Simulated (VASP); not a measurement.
## B16CN16O2: single point with PBE+D3(BJ)

B16CN16O2, a slab with vacuum:

```
B N C O
1.0
    10.04000    0.00000    0.00000
    -5.02000    8.69490    0.00000
     0.00000    0.00000   12.00000
B N C O
16 16 1 2
Direct
  0.99509 0.00232 0.07746
  0.99506 0.25238 0.07770
  0.99506 0.50237 0.07724
  0.99508 0.75232 0.07697
  0.24510 0.00234 0.07710
  0.24511 0.25235 0.07751
  0.24501 0.50235 0.07737
  0.24509 0.75240 0.07649
  0.49504 0.00233 0.07657
  0.49510 0.25234 0.07706
  0.49521 0.50233 0.07668
  0.49493 0.75244 0.07616
  0.74508 0.00245 0.07735
  0.74505 0.25236 0.07726
  0.74508 0.50234 0.07651
  0.74512 0.75220 0.07658
  0.16174 0.08569 0.07746
  0.16176 0.33571 0.07771
  0.16176 0.58569 0.07711
  0.16174 0.83569 0.07687
  0.41175 0.08568 0.07695
  0.41176 0.33571 0.07712
  0.41180 0.58575 0.07732
  0.41171 0.83569 0.07545
  0.66173 0.08566 0.07709
  0.66175 0.33568 0.07690
  0.66176 0.58566 0.07558
  0.66170 0.83562 0.07735
  0.91172 0.08567 0.07775
  0.91174 0.33568 0.07750
  0.91175 0.58568 0.07684
  0.91172 0.83567 0.07701
  0.56895 0.74261 0.34792
  0.50957 0.81755 0.34943
  0.62825 0.66760 0.34698
```

```json
{
 "Program": "VASP 6.6.1",
 "Task": "single point",
 "Functional": "PBE",
 "Dispersion": "D3(BJ)",
 "Potentials or basis": "VASP PAW PBE potentials, release 64 (B, N, C, O)",
 "Cutoff": "520 eV",
 "k mesh": "1 × 1 × 1",
 "Occupations": "fermi-dirac, width 0.02 eV",
 "Spin": "no spin polarisation",
 "Dipole correction": "no",
 "Further INCAR settings": "LREAL = Auto; ALGO = Normal; EDIFF = 1e-06; NBANDS = 95; NELMDL = -8"
}
```

- Largest force: 0.633 eV/Å
- Band gap on the k mesh: 5.32 eV
- Dispersion energy per atom: -0.076 eV

Forces on the atoms (eV/Å):
```
B    0.000  0.001  0.000
B    0.000  0.001 -0.001
B   -0.001  0.001  0.000
B    0.000  0.000  0.000
B    0.000  0.000  0.000
B    0.000  0.001  0.000
B   -0.002  0.001  0.001
B    0.000  0.001  0.000
B    0.000  0.000  0.001
B    0.000  0.000 -0.001
B    0.001 -0.001  0.000
B   -0.003  0.001 -0.003
B   -0.001  0.003  0.001
B   -0.001  0.001  0.000
B    0.001  0.000  0.001
B    0.002  0.000 -0.001
N   -0.001 -0.001  0.000
N    0.000 -0.001  0.000
N    0.001 -0.001  0.000
N    0.000 -0.001  0.000
N    0.000  0.000  0.000
N   -0.001  0.000  0.000
N    0.000 -0.001  0.001
N    0.001 -0.001 -0.002
N    0.001 -0.001 -0.001
N    0.000  0.000  0.000
N   -0.001  0.000  0.000
N    0.000 -0.001  0.000
N    0.000 -0.002  0.000
N    0.001 -0.001  0.001
N    0.000 -0.001  0.000
N   -0.001  0.000  0.000
C   -0.002  0.002 -0.001
O   -0.521  0.349  0.009
O    0.528 -0.350 -0.007
```

Levels at points of the mesh, in eV from the valence-band top:
```
           k point  band 68  band 69  band 70  band 71  band 72  band 73  band 74  band 75  band 76  band 77
(0.00, 0.00, 0.00)    -0.21    -0.20    -0.01    -0.01     0.00     5.32     5.66     5.68     5.68     6.22
```

It took 8.4 min on 1 thread of Intel(R) Xeon(R) Processor (Emerald Rapids), on a shared host, peak memory 1 GiB.

Caveat: the k points lie up to 0.72 Å⁻¹ apart; there is no dipole correction, which matters where the two faces differ.
